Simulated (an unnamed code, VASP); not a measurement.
## Two plane-wave programs on SiO2

The input INCAR:

```
SYSTEM = SiO2
  ALGO = Normal
  EDIFF = 1E-6
  ENCUT = 600
  GGA = PE
  GGA_COMPAT = .False.
  ISIF = 2
  ISMEAR = 0
  LASPH = .True.
  LCHARG = .False.
  LREAL = .False.
  LWAVE = .False.
  NBANDS = 25
  NELM = 120
  PREC = Accurate
  SIGMA = 0.05
```

Contents of KPOINTS:

```
k-points
0
Gamma
  6 6 6
  0 0 0
```

The input POSCAR:

```
SiO2
1.0
   -2.5133692696      2.5133692696      3.6893906705
    2.5133692696     -2.5133692696      3.6893906705
    2.5133692696      2.5133692696     -3.6893906705
Si O
2 4
Direct
   -0.0107049848      0.0110523147      0.0472310596
    0.7600926457      0.2438401289      0.4991060868
    0.8516807784      0.6374049376      0.7661137429
    0.4066530819      0.2055723279      0.3186661022
    0.8106744059      0.1044812587      0.1909983701
    0.9316040728      0.0476490323      0.6778846385
```

Input for the unnamed code:

```yaml
crystal:
  lattice:
    - [-2.5133692696, 2.5133692696, 3.6893906705]
    - [2.5133692696, -2.5133692696, 3.6893906705]
    - [2.5133692696, 2.5133692696, -3.6893906705]
  atoms:
    - { symbol: Si, position: [-0.0107049848, 0.0110523147, 0.0472310596] }
    - { symbol: Si, position: [0.7600926457, 0.2438401289, 0.4991060868] }
    - { symbol: O, position: [0.8516807784, 0.6374049376, 0.7661137429] }
    - { symbol: O, position: [0.4066530819, 0.2055723279, 0.3186661022] }
    - { symbol: O, position: [0.8106744059, 0.1044812587, 0.1909983701] }
    - { symbol: O, position: [0.9316040728, 0.0476490323, 0.6778846385] }
basis:
  ecutwfc: 420
kpoints:
  mp_grid: { grid: [6, 6, 6] }
hamiltonian:
  xc: pbe
scf:
  occupations: { method: gaussian, width: 0.05 }
output:
  forces: true
  stress: true
  eigenvalues: true
```

Change from the starting cell: all atoms moved at random (sigma 0.22 Å a component).

Alike in both runs: task single point; functional PBE; k mesh 6 × 6 × 6; occupations gaussian, width 0.05 eV; no spin polarisation.

|  | VASP | unnamed code |
| --- | --- | --- |
| version | VASP 6.6.1 | unnamed code |
| potentials or method | VASP PAW PBE potentials, release 64 (Si, O) | scalar-relativistic, plane waves, PAW |
| plane-wave cutoff (eV) | 600 | 420 |
| valence electrons in the cell | 32 | 32 |

The unnamed code gave:

| Item | Value |
| --- | --- |
| gap on the k mesh at the Fermi level (eV) | 4.33 |
| least direct gap on the mesh (eV) | 4.39 |
| pressure (GPa) | 19.6 |
| traceless stress, the component that is largest in VASP (GPa) | -18.14 |
| rms of the force components (eV/Å) | 5.769 |

What did VASP give for the same quantities?

gap on the k mesh at the Fermi level (eV): 4.33; least direct gap on the mesh (eV): 4.39; pressure (GPa): 19.2; traceless stress, the component that is largest in VASP (GPa): -17.67; rms of the force components (eV/Å): 5.679.

Atom by atom the forces differ by 0.129 eV/Å (rms over components). With one functional, cell and mesh, what is left measures potentials, basis and numerics.

Cost of the runs:

- unnamed code: 9.7 s of wall time on 2 threads of an Arm Neoverse V2, started by `dft run input.yaml --threads 2 --pin off --max-ram 5120MiB --backend cpu --events-out ev --progress --plain --runs-dir out`.

Each time is that of a single run on a shared host, so it is rough. A time includes anything else that the run computed. The unnamed code was a development build. These times show the scale of the cost.
